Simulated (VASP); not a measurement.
# Si in VASP: single point with PBE+D4

Aim: the single point of Si with PBE+D4.

All numbers are computed with VASP 6.6.1; they aren't measurements. Logs are shortened: lines on timing, memory, paths and dates and some standing lists are left out, and cuts for length are marked.

### 1 The cell of the first run

The cell holds a slab with vacuum, 4 atoms: a = 3.848 Å, b = 3.848 Å, c = 18.442 Å, α = 90.00°, β = 90.00°, γ = 120.00°.

### 2 Single point, PBE+D4

Input file INCAR:

```
ALGO = Normal
DIPOL = 0.5 0.5 0.389
EDIFF = 1E-6
ENCUT = 400
GGA = PE
GGA_COMPAT = F
IDIPOL = 3
ISIF = 2
ISMEAR = 0
IVDW = 13
LASPH = T
LCHARG = F
LDIPOL = T
LREAL = F
LWAVE = F
NBANDS = 16
NELM = 120
NELMDL = -8
PREC = Accurate
SIGMA = 0.1
```

Input file KPOINTS:

```
k-points
0
Gamma
  9 9 1
```

Input file POSCAR:

```
Si
1.0
    3.8475254764      0.0000000000      0.0000000000
   -1.9237627382      3.3320548043      0.0000000000
    0.0000000000      0.0000000000     18.4415958250
Si
4
Direct
    0.3333333333      0.6666666667      0.2695427207
    0.6666666667      0.3333333333      0.2440135899
    0.0000000000      1.3333333333      0.5336629172
    0.3333333333      1.0000000000      0.5081337863
```

Potentials or basis: VASP PAW PBE potentials, release 64 (Si).

Launch:

```bash
cat potpaw_PBE.64/Si/POTCAR > POTCAR
mpirun -np 1 vasp_std > vasp.out
```

OUTCAR:

```text
EDIFF = 1E-6
   ENCUT = 400
   GGA = PE
   ISIF = 2
   ISMEAR = 0
   IVDW = 13
   LASPH = T
   LREAL = F
   NELM = 120
   NELMDL = -8
   PREC = Accurate

 ion  position               nearest neighbor table
   1  0.333  0.667  0.270-   2 2.27   2 2.27   2 2.27
   2  0.667  0.333  0.244-   1 2.27   1 2.27   1 2.27
   3  0.000  0.333  0.534-   4 2.27   4 2.27   4 2.27
   4  0.333  0.000  0.508-   3 2.27   3 2.27   3 2.27

  LATTYP: Found a hexagonal cell.
 ALAT       =     3.8475254764
 C/A-ratio  =     4.7931055787

  Lattice vectors:

 A1 = (   3.8475254764,   0.0000000000,   0.0000000000)
 A2 = (  -1.9237627382,   3.3320548043,   0.0000000000)
 A3 = (   0.0000000000,   0.0000000000,  18.4415958250)

Analysis of symmetry for initial positions (statically):
=====================================================================
 Subroutine PRICEL returns:
 Original cell was already a primitive cell.

 Routine SETGRP: Setting up the symmetry group for a
 hexagonal supercell.

 Subroutine GETGRP returns: Found  2 space group operations
 (whereof  1 operations were pure point group operations)
 out of a pool of 24 trial point group operations.

The static configuration has the point symmetry C_1 .
 The point group associated with its full space group is S_2 .

Analysis of symmetry for dynamics (positions and initial velocities):
=====================================================================
 Subroutine PRICEL returns:
 Original cell was already a primitive cell.

 Routine SETGRP: Setting up the symmetry group for a
 hexagonal supercell.

 Subroutine GETGRP returns: Found  2 space group operations
 (whereof  1 operations were pure point group operations)
 out of a pool of 24 trial point group operations.

The dynamic configuration has the point symmetry C_1 .
 The point group associated with its full space group is S_2 .

 Subroutine INISYM returns: Found  2 space group operations
 (whereof  1 operations are pure point group operations),
 and found     1 'primitive' translations

----------------------------------------------------------------------------------------

                                     Primitive cell

  volume of cell :     236.4243

  direct lattice vectors                    reciprocal lattice vectors
     3.847525476  0.000000000  0.000000000     0.259907311  0.150057556  0.000000000
    -1.923762738  3.332054804  0.000000000     0.000000000  0.300115112  0.000000000
     0.000000000  0.000000000 18.441595825     0.000000000  0.000000000  0.054225242

  length of vectors
     3.847525476  3.847525476 18.441595825     0.300115112  0.300115112  0.054225242

  position of ions in fractional coordinates (direct lattice)
     0.333333333  0.666666667  0.269542721
     0.666666667  0.333333333  0.244013590
     0.000000000  0.333333333  0.533662917
     0.333333333  0.000000000  0.508133786

  ion indices of the primitive-cell ions
   primitive index   ion index
                 1           1
                 2           2
                 3           3
                 4           4

----------------------------------------------------------------------------------------

 KPOINTS: k-points

Automatic generation of k-mesh.
 Grid dimensions read from file:
 generate k-points for:    9    9    1

 Generating k-lattice:

  Cartesian coordinates                     Fractional coordinates (reciprocal lattice)
     0.028878590  0.016673062  0.000000000     0.111111111  0.000000000  0.000000000
     0.000000000  0.033346124  0.000000000     0.000000000  0.111111111  0.000000000
     0.000000000  0.000000000  0.054225242     0.000000000  0.000000000  1.000000000

  Length of vectors
     0.033346124  0.033346124  0.054225242

  Shift w.r.t. Gamma in fractional coordinates (k-lattice)
     0.000000000  0.000000000  0.000000000

 Subroutine IBZKPT returns following result:
 ===========================================

 Found     41 irreducible k-points:

 Following reciprocal coordinates:
            Coordinates               Weight
  0.000000  0.000000  0.000000      1.000000
  0.111111  0.000000  0.000000      2.000000
  0.000000  0.111111  0.000000      2.000000
 -0.111111  0.111111  0.000000      2.000000
  0.222222 -0.000000  0.000000      2.000000
  0.000000  0.222222  0.000000      2.000000
[... 16 lines left out ...]
  0.333333  0.111111  0.000000      2.000000
 -0.111111  0.444444  0.000000      2.000000
 [... further k-points ...]
   k-points           NKPTS =     41   k-points in BZ     NKDIM =     41   number of bands    NBANDS=     16
   number of dos      NEDOS =    301   number of ions     NIONS =      4
   total plane-waves  NPLWV =  94080
   dimension x,y,z NGX =    28 NGY =   28 NGZ =  120
   dimension x,y,z NGXF=    56 NGYF=   56 NGZF=  240
   ions per type =               4
   NGX,Y,Z   is equivalent  to a cutoff of  12.10, 12.10, 10.82 a.u.
   NGXF,Y,Z  is equivalent  to a cutoff of  24.20, 24.20, 21.64 a.u.
 SYSTEM =  unknown system
   PREC   = accura    normal or accurate (medium, high low for compatibility)
   ISTART =      0    job   : 0-new  1-cont  2-samecut
   ICHARG =      2    charge: 1-file 2-atom 10-const
   ISPIN  =      1    spin polarized calculation?
   LNONCOLLINEAR =      F non collinear calculations
   LSORBIT =      F    spin-orbit coupling
   LASPH  =      T    aspherical Exc in radial PAW
   ENCUT  =  400.0 eV  29.40 Ry    5.42 a.u.   6.27  6.27 30.07*2*pi/ulx,y,z
   NELM   =    120;   NELMIN=  2; NELMDL= -8     # of ELM steps
   EDIFF  = 0.1E-05   stopping-criterion for ELM
   LREAL  =      F    real-space projection
   EDIFFG = 0.1E-04   stopping-criterion for IOM
   NSW    =      0    number of steps for IOM
   IBRION =     -1    ionic relax: 0-MD 1-quasi-New 2-CG
   NFREE  =      0    steps in history (QN), initial steepest desc. (CG)
   ISIF   =      2    stress and relaxation
   ISYM   =      2    0-nonsym 1-usesym 2-fastsym
   POTIM  = 0.5000    time-step for ionic-motion
   TEBEG  =    0.0;   TEEND  =   0.0 temperature during run
   PSTRESS=    0.0 pullay stress
   NELECT =      16.0000    total number of electrons
   NUPDOWN=      -1.0000    fix difference up-down
   EMIN   =  10.00;   EMAX   =-10.00  energy-range for DOS
   EFERMI =   0.00;   METHOD = LEGACY
   ISMEAR =     0;   SIGMA  =   0.10  broadening in eV -4-tet -1-fermi 0-gaus
   EFERMI_NEDOS =   21; number of points for ismear=-14 and -15
   IALGO  =     38    algorithm
   IMIX   =      4    mixing-type and parameters
     AMIX     =   0.40;   BMIX     =  1.00
     AMIX_MAG =   1.60;   BMIX_MAG =  1.00
  volume/ion in A,a.u.               =      59.11       398.87
  Fermi-wavevector in a.u.,A,eV,Ry     =   0.667141  1.260713  6.055637  0.445077
  Thomas-Fermi vector in A             =   1.741657
   LORBIT       =      0    0 simple, 1 ext, 2 COOP (PROOUT), +10 PAW based schemes
   GGA     = PE    functional components
   LHFCALC =     F    Hartree Fock is set to
   AEXX    =    0.0000 exact exchange contribution
   IVDW    =    13    specifies the selected vdW correction
   LEPSILON=     F    determine dielectric tensor
   LRPA    =     F    only Hartree local field effects (RPA)
 non-spin polarized calculation
 Gauss-broadening in eV      SIGMA  =   0.10
  energy-cutoff  :      400.00
  volume of cell :      236.42
 maximum number of plane-waves:      4311
 NGX is ok and might be reduce to    28

 dipolmoment           0.000000      0.000000      0.000051 electrons x Angstroem

 number of electron      16.0000000 magnetization

 dipolmoment           0.000000      0.000000     -0.000001 electrons x Angstroem

 Free energy of the ion-electron system (eV)
  ---------------------------------------------------
  ext. energy  EPLUGINS =         0.00000000
  ---------------------------------------------------
  free energy    TOTEN  =       -19.15136999 eV

  energy without entropy =      -19.15024992  energy(sigma->0) =      -19.15080995

 E-fermi :  -0.9957     XC(G=0):  -4.2799

 val. band max:       -1.0916246123   @ k =   0.3333   0.3333   0.0000
 cond. band min:      -0.8998575881   @ k =   0.3333   0.3333   0.0000
 fundamental gap:      0.1917670242
 Fermi energy:        -0.9957391502

 k-point     1 :       0.0000    0.0000    0.0000
  band No.  band energies     occupation
      1     -12.1184      2.00000
      2     -12.0745      2.00000
      3      -4.4503      2.00000
      4      -3.9381      2.00000
      5      -2.1866      2.00000
      6      -2.1858      2.00000
[... 8 lines left out ...]
     15       2.0620      0.00000
     16       2.3533      0.00000

 k-point     2 :       0.1111    0.0000    0.0000
  band No.  band energies     occupation
      1     -11.9728      2.00000
      2     -11.9291      2.00000
      3      -4.3477      2.00000
      4      -3.8722      2.00000
      5      -3.1567      2.00000
      6      -3.1091      2.00000
[... 8 lines left out ...]
     15       2.5758      0.00000
     16       2.5809      0.00000

 k-point     3 :       0.0000    0.1111    0.0000
  band No.  band energies     occupation
      1     -11.9727      2.00000
      2     -11.9291      2.00000
      3      -4.3459      2.00000
      4      -3.8749      2.00000
      5      -3.1558      2.00000
      6      -3.1094      2.00000
[... 8 lines left out ...]
     15       2.5698      0.00000
     16       2.5867      0.00000
[... 362 lines left out ...]
 k-point    23 :       0.3333    0.1111    0.0000
  band No.  band energies     occupation
      1     -10.3372      2.00000
      2     -10.2988      2.00000
      3      -7.3793      2.00000
      4      -7.3463      2.00000
      5      -4.0772      2.00000
      6      -4.0482      2.00000
[... 8 lines left out ...]
     15       4.7539      0.00000
     16       5.0213      0.00000

 k-point    24 :      -0.1111    0.4444    0.0000
  band No.  band energies     occupation
      1     -10.3358      2.00000
      2     -10.2998      2.00000
      3      -7.3820      2.00000
      4      -7.3445      2.00000
      5      -4.0723      2.00000
      6      -4.0525      2.00000
[... 8 lines left out ...]
     15       4.6580      0.00000
     16       5.0382      0.00000

 [... further k-points ...]

------------------------ aborting loop because EDIFF is reached ----------------------------------------

 vacuum level on the upper side and lower side of the slab       (xc-potential included)        -0.118        -0.117

  DFT-D4 for vdW energy calculation

  Edisp (eV):   -1.00072

  FORCE on cell =-STRESS in cart. coord.  units (eV):
  Direction    XX          YY          ZZ          XY          YZ          ZX
  --------------------------------------------------------------------------------------
  -------------------------------------------------------------------------------------
  Total      -0.28482    -0.27465    -0.72375     0.01665    -0.05672     0.02191
  in kB      -1.93014    -1.86124    -4.90465     0.11281    -0.38439     0.14850
  external pressure =       -2.90 kB  Pullay stress =        0.00 kB

 VOLUME and BASIS-vectors are now :
 -----------------------------------------------------------------------------
  energy-cutoff  :      400.00
  volume of cell :      236.42
      direct lattice vectors                 reciprocal lattice vectors
     3.847525476  0.000000000  0.000000000     0.259907311  0.150057556  0.000000000
    -1.923762738  3.332054804  0.000000000     0.000000000  0.300115112  0.000000000
     0.000000000  0.000000000 18.441595825     0.000000000  0.000000000  0.054225242

 POSITION                                       TOTAL-FORCE (eV/Angst)
 -----------------------------------------------------------------------------------
     -0.00000      2.22137      4.97080        -0.007465      0.009065      0.095435
      1.92376      1.11068      4.50000         0.002075      0.003145      0.048812
     -0.64125      1.11068      9.84160        -0.002075     -0.003145     -0.048812
      1.28251      0.00000      9.37080         0.007465     -0.009065     -0.095435
 -----------------------------------------------------------------------------------
    total drift:                                0.000001      0.000001      0.000007

  FREE ENERGIE OF THE ION-ELECTRON SYSTEM (eV)
  ---------------------------------------------------
  free  energy   TOTEN  =       -20.1520921912 eV

  energy  without entropy=      -20.1509721276  energy(sigma->0) =      -20.15153216

 vacuum level on the upper side and lower side of the slab         3.526         3.528
```

It took 3.5 min on 1 thread of Intel Xeon 8481C, shared host; peak memory 0.31 GiB.

What came out:

```
Free energy                : -20.1521 eV
Largest force              : 0.096 eV/Å
Band gap on the k mesh     : 0.19 eV
Dispersion energy per atom : -0.250 eV
```

Forces in eV/Å, atoms in the order of the input:
```
Si  -0.007  0.009  0.095
Si   0.002  0.003  0.049
Si  -0.002 -0.003 -0.049
Si   0.007 -0.009 -0.095
```

Levels at points of the mesh, in eV from the valence-band top:
```
           k point  band 6  band 7  band 8  band 9  band 10  band 11
(0.00, 0.00, 0.00)   -1.09   -1.09   -1.08    2.15     2.15     2.29
```
